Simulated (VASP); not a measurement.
# Ti12CO in VASP: single point with PBE+D3(BJ)

Aim: the single point of Ti12CO with PBE+D3(BJ).

Everything below comes from runs of VASP 6.6.1. Logs are shortened: lines on timing, memory, paths and dates and some standing lists are left out, and cuts for length are marked.

## (1) The cell of the first run

The cell holds a slab with vacuum, 14 atoms: a = 5.772 Å, b = 4.574 Å, c = 24.602 Å, α = 90.00°, β = 90.00°, γ = 90.00°.

## (2) Single point, PBE+D3(BJ)

The input, INCAR:

```
SYSTEM = Ti12CO
PREC = Accurate
ENCUT = 520
EDIFF = 1E-6
ISMEAR = 0
SIGMA = 0.1
LREAL = .False.
LASPH = .True.
NELM = 80
ALGO = Normal
ISIF = 2
LWAVE = .False.
LCHARG = .False.
LDIPOL = .True.
IDIPOL = 3
DIPOL = 0.5 0.5 0.318
GGA = PE
IVDW = 12
NBANDS = 90
```

The input, KPOINTS:

```
regular mesh
0
Gamma
  5 6 1
  0 0 0
```

The input, POSCAR:

```
Ti12CO
1.0
    5.7723543929      0.0000000000      0.0000000000
    0.0000000000      4.5739693188      0.0000000000
    0.0000000000      0.0000000000     24.6019455519
Ti O C
12 1 1
Direct
    0.0000000000      0.7500000000      0.1625887673
    0.5000000000      0.7500000000      0.1625887673
    0.2500000000      0.2500000000      0.1964546902
    0.7500000000      0.2500000000      0.1964546902
    0.2500000000      0.7500000000      0.2641865360
    0.7500000000      0.7500000000      0.2641865360
    0.0000000000      0.2500000000      0.2979683293
    0.5000000000      0.2500000000      0.2979683293
    0.0000000000      0.7500000000      0.3632360283
    0.5000000000      0.7500000000      0.3632360283
    0.2500000000      0.2500000000      0.3963892015
    0.7500000000      0.2500000000      0.3963892015
    0.2500000000      0.2500000000      0.5223954961
    0.2500000000      0.2500000000      0.5691397667
```

Potentials or basis: VASP PAW PBE potentials, release 64 (Ti_sv, O, C).

Started as:

```sh
cat potpaw_PBE.64/Ti_sv/POTCAR potpaw_PBE.64/O/POTCAR potpaw_PBE.64/C/POTCAR > POTCAR
mpirun -np 1 vasp_std > vasp.out
```

OUTCAR:

```text
SYSTEM = Ti12CO
   PREC = Accurate
   ENCUT = 520
   EDIFF = 1E-6
   ISMEAR = 0
   LREAL = .False.
   LASPH = .True.
   NELM = 80
   ISIF = 2
   GGA = PE
   IVDW = 12
 IVDW          = 12

 ion  position               nearest neighbor table
   1  0.000  0.750  0.163-   3 2.83   4 2.83   3 2.83   4 2.83   2 2.89   2 2.89   6 2.89   5 2.89

   2  0.500  0.750  0.163-   3 2.83   4 2.83   3 2.83   4 2.83   1 2.89   1 2.89   6 2.89   5 2.89

   3  0.250  0.250  0.196-   1 2.83   2 2.83   1 2.83   2 2.83   5 2.83   5 2.83   8 2.88   7 2.88
                             4 2.89   4 2.89
   4  0.750  0.250  0.196-   1 2.83   2 2.83   1 2.83   2 2.83   6 2.83   6 2.83   8 2.88   7 2.88
                             3 2.89   3 2.89
   5  0.250  0.750  0.264-   7 2.83   8 2.83   7 2.83   8 2.83   3 2.83   3 2.83  10 2.83   9 2.83
                             6 2.89   6 2.89   1 2.89   2 2.89
   6  0.750  0.750  0.264-   7 2.83   8 2.83   7 2.83   8 2.83   4 2.83   4 2.83  10 2.83   9 2.83
                             5 2.89   5 2.89   1 2.89   2 2.89
   7  0.000  0.250  0.298-   9 2.79   9 2.79  12 2.82  11 2.82   5 2.83   5 2.83   6 2.83   6 2.83
                             3 2.88   4 2.88   8 2.89   8 2.89
   8  0.500  0.250  0.298-  10 2.79  10 2.79  12 2.82  11 2.82   5 2.83   5 2.83   6 2.83   6 2.83
                             3 2.88   4 2.88   7 2.89   7 2.89
   9  0.000  0.750  0.363-   7 2.79   7 2.79  12 2.82  11 2.82  11 2.82  12 2.82   5 2.83   6 2.83
                            10 2.89  10 2.89
  10  0.500  0.750  0.363-   8 2.79   8 2.79  12 2.82  11 2.82  11 2.82  12 2.82   5 2.83   6 2.83
                             9 2.89   9 2.89
  11  0.250  0.250  0.396-   7 2.82   8 2.82   9 2.82  10 2.82   9 2.82  10 2.82  12 2.89  12 2.89

  12  0.750  0.250  0.396-   7 2.82   8 2.82   9 2.82  10 2.82   9 2.82  10 2.82  11 2.89  11 2.89

  13  0.250  0.250  0.522-  14 1.15
  14  0.250  0.250  0.569-  13 1.15

  LATTYP: Found a simple orthorhombic cell.
 ALAT       =     4.5739693188
 B/A-ratio  =     1.2620011178
 C/A-ratio  =     5.3786861776

  Lattice vectors:

 A1 = (   0.0000000000,  -4.5739693188,   0.0000000000)
 A2 = (   5.7723543929,   0.0000000000,   0.0000000000)
 A3 = (   0.0000000000,   0.0000000000,  24.6019455519)

Analysis of symmetry for initial positions (statically):
=====================================================================
 Subroutine PRICEL returns:
 Original cell was already a primitive cell.

 Routine SETGRP: Setting up the symmetry group for a
 simple orthorhombic supercell.

 Subroutine GETGRP returns: Found  4 space group operations
 (whereof  1 operations were pure point group operations)
 out of a pool of  8 trial point group operations.

The static configuration has the point symmetry C_1 .
 The point group associated with its full space group is C_2v.

Analysis of symmetry for dynamics (positions and initial velocities):
=====================================================================
 Subroutine PRICEL returns:
[... 152 lines left out ...]
 non-spin polarized calculation
 Gauss-broadening in eV      SIGMA  =   0.10
  energy-cutoff  :      520.00
  volume of cell :      649.55
 maximum number of plane-waves:     17530
 NGX is ok and might be reduce to    48

 dipolmoment           0.000000      0.000000      0.680589 electrons x Angstroem

 number of electron     154.0000025 magnetization

 dipolmoment           0.000000      0.000000     -0.006729 electrons x Angstroem

 Free energy of the ion-electron system (eV)
  ---------------------------------------------------
  ext. energy  EPLUGINS =         0.00000000
  ---------------------------------------------------
  free energy    TOTEN  =      -102.13912283 eV

  energy without entropy =     -102.03622252  energy(sigma->0) =     -102.08767268

 E-fermi :   0.5006     XC(G=0):  -4.9534

 val. band max:        0.4927534684   @ k =   0.4000   0.3333   0.0000
 cond. band min:       0.5089243379   @ k =   0.0000   0.0000   0.0000
 fundamental gap:      0.0161708695
 Fermi energy:         0.5005766730

 k-point     1 :       0.0000    0.0000    0.0000
  band No.  band energies     occupation
      1     -56.4774      2.00000
      2     -56.4527      2.00000
      3     -56.4202      2.00000
      4     -56.3923      2.00000
      5     -56.2734      2.00000
      6     -56.1883      2.00000
[... 1093 lines left out ...]
     88       0.9699      0.00000
     89       0.9954      0.00000
 [bands above 89 left out]

------------------------ aborting loop because EDIFF is reached ----------------------------------------

 vacuum level on the upper side and lower side of the slab       (xc-potential included)        -0.182        -0.159

 Edisp (eV)   -5.35846

 E8    (eV) :    -2.6250

  FORCE on cell =-STRESS in cart. coord.  units (eV):
  Direction    XX          YY          ZZ          XY          YZ          ZX
  --------------------------------------------------------------------------------------
  -------------------------------------------------------------------------------------
  Total      -5.46324    -4.84239    -2.45780     0.00000     0.00000     0.00000
  in kB     -13.47552   -11.94414    -6.06236     0.00000     0.00000     0.00000
  external pressure =      -10.49 kB  Pullay stress =        0.00 kB

 VOLUME and BASIS-vectors are now :
 -----------------------------------------------------------------------------
  energy-cutoff  :      520.00
  volume of cell :      649.55
      direct lattice vectors                 reciprocal lattice vectors
     5.772354393  0.000000000  0.000000000     0.173239537  0.000000000  0.000000000
     0.000000000  4.573969319  0.000000000     0.000000000  0.218628489  0.000000000
     0.000000000  0.000000000 24.601945552     0.000000000  0.000000000  0.040647192

 POSITION                                       TOTAL-FORCE (eV/Angst)
 -----------------------------------------------------------------------------------
      0.00000      3.43048      4.00000         0.000421      0.000000      0.196002
      2.88618      3.43048      4.00000        -0.000421      0.000000      0.196002
      1.44309      1.14349      4.83317         0.000000      0.000000      0.133013
      4.32927      1.14349      4.83317         0.000000      0.000000      0.138943
      1.44309      3.43048      6.49950         0.000000      0.000000     -0.317856
      4.32927      3.43048      6.49950         0.000000      0.000000     -0.305173
      0.00000      1.14349      7.33060        -0.010066      0.000000     -0.054225
      2.88618      1.14349      7.33060         0.010066      0.000000     -0.054225
      0.00000      3.43048      8.93631        -0.009552      0.000000     -0.014917
      2.88618      3.43048      8.93631         0.009552     -0.000000     -0.014917
      1.44309      1.14349      9.75195         0.000000      0.000000      0.253786
      4.32927      1.14349      9.75195         0.000000      0.000000     -0.015467
      1.44309      1.14349     12.85195         0.000000      0.000000      0.374945
      1.44309      1.14349     14.00195         0.000000      0.000000     -0.515909
 -----------------------------------------------------------------------------------
    total drift:                                0.000000     -0.000000     -0.000166

  FREE ENERGIE OF THE ION-ELECTRON SYSTEM (eV)
  ---------------------------------------------------
  free  energy   TOTEN  =      -107.4975858350 eV

  energy  without entropy=     -107.3946855165  energy(sigma->0) =     -107.44613568

 vacuum level on the upper side and lower side of the slab         4.095         4.118
```

OSZICAR:

```text
N       E                     dE             d eps       ncg     rms          rms(c)
DAV:   1     0.199063742661E+04    0.19906E+04   -0.82492E+04  2576   0.170E+03
DAV:   2     0.197199108867E+03   -0.17934E+04   -0.17601E+04  2226   0.547E+02
DAV:   3    -0.600483966824E+02   -0.25725E+03   -0.25019E+03  3456   0.179E+02
[... 30 lines left out ...]
DAV:  34    -0.102139110872E+03   -0.12784E-04   -0.14081E-05  2552   0.197E-02    0.596E-03
DAV:  35    -0.102139117397E+03   -0.65250E-05   -0.36661E-06  2024   0.993E-03    0.363E-03
DAV:  36    -0.102139120914E+03   -0.35169E-05   -0.10012E-06  1512   0.627E-03    0.539E-03
DAV:  37    -0.102139121969E+03   -0.10549E-05   -0.71042E-07  1368   0.511E-03    0.328E-03
DAV:  38    -0.102139122835E+03   -0.86531E-06   -0.56648E-07  1472   0.408E-03
   1 F= -.10749759E+03 E0= -.10744614E+03  d E =-.102900E+00
```

stdout:

```text
POSCAR found type information on POSCAR TiO C
 POSCAR found :  3 types and      14 ions
 scaLAPACK will be used
 LDA part: xc-table for (Slater+PW92), standard interpolation
 POSCAR, INCAR and KPOINTS ok, starting setup
 FFT: planning ... GRIDC
 FFT: planning ... GRID_SOFT
 FFT: planning ... GRID
 WAVECAR not read
 entering main loop
```

Wall time 1.5 h (1 thread of Intel Xeon 8259CL, shared host); peak memory 0.98 GiB.

What came out:

* Free energy: -107.4976 eV
* Largest force: 0.516 eV/Å
* Band gap on the k mesh: zero (bands 77 and 78 overlap by 0.33 eV)
* Dispersion energy per atom: -0.383 eV

Forces on the atoms (eV/Å):
```
Ti   0.000  0.000  0.196
Ti   0.000  0.000  0.196
Ti   0.000  0.000  0.133
Ti   0.000  0.000  0.139
Ti   0.000  0.000 -0.318
Ti   0.000  0.000 -0.305
Ti  -0.010  0.000 -0.054
Ti   0.010  0.000 -0.054
Ti  -0.010  0.000 -0.015
Ti   0.010  0.000 -0.015
Ti   0.000  0.000  0.254
Ti   0.000  0.000 -0.015
O    0.000  0.000  0.375
C    0.000  0.000 -0.516
```

Levels at points of the mesh, in eV from the Fermi level:
```
           k point  band 75  band 76  band 77  band 78  band 79  band 80
(0.00, 0.00, 0.00)    -0.48     0.01     0.21     0.31     0.34     0.39
(0.00, 0.50, 0.00)    -0.42    -0.03    -0.02     0.19     0.21     0.36
```
